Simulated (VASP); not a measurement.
Here is a VASP 6.6.1 calculation.

POSCAR

```
F
1.0
    2.6008784203     -1.4917119192     -0.0066657971
    2.6008784203      1.4917119192     -0.0066657971
   -2.0794375002      0.0000000000      6.7794622840
F
4
Direct
    0.5053995766      0.5053995766      0.4025797552
    0.0852977317      0.0852977317      0.0971240918
    0.4946004234      0.4946004234      0.5974202448
    0.9147022683      0.9147022683      0.9028759082
```

File INCAR.step1:

```
SYSTEM = F
PREC = Accurate ; ENCUT = 520
EDIFF = 1E-5 ; ISMEAR = 0
SIGMA = 0.01 ; LREAL = .False.
LASPH = .True. ; NELM = 80
ALGO = Normal ; ISIF = 2
LWAVE = .True. ; LCHARG = .False.
NBANDS = 22 ; GGA = PE
```

INCAR.step2

```
SYSTEM = F
PREC = Accurate ; ENCUT = 520
EDIFF = 1E-6 ; ISMEAR = 0
SIGMA = 0.01 ; LREAL = .False.
LASPH = .True. ; NELM = 80
ALGO = Normal ; ISIF = 2
LWAVE = .False. ; LCHARG = .False.
GGA = PE ; LHFCALC = .True.
AEXX = 0.35 ; HFSCREEN = 0.2078
PRECFOCK = Normal ; NBANDS = 22
ISTART = 1
```

File KPOINTS:

```
Automatic mesh
0
Gamma
  4 4 2
  0 0 0
```

Potentials or basis: VASP PAW PBE potentials, release 64 (F).

Launch:

```bash
$ cat potpaw_PBE.64/F/POTCAR > POTCAR
$ cp INCAR.step1 INCAR
$ mpirun -np 1 vasp_std > vasp.out
$ cp INCAR.step2 INCAR
$ mpirun -np 1 vasp_std > vasp.out
```

Question: What does it give for the pressure?

Answer: -0.7 GPa.

Question: Predict the band gap on the k mesh.

Answer: 7.10 eV (least direct gap 7.16 eV).

Stress tensor (GPa, compression positive):
```
 1.17  0.00  0.05
 0.00  1.91  0.00
 0.05  0.00 -5.30
```

Caveat: the k points lie up to 0.61 Å⁻¹ apart; this functional lacks dispersion, which holds the molecules together, so the pressure and a relaxed volume are unreliable; the PAW data sets were made with another functional, which shifts forces and pressure a little. A k mesh can miss the band edges.

Timing: the VASP run behind this (4 atoms in its input) took 17 min of wall time on one MPI rank of Intel Xeon Platinum 8259CL (Skylake/Cascade Lake). The host was shared with other jobs, which can slow a run.
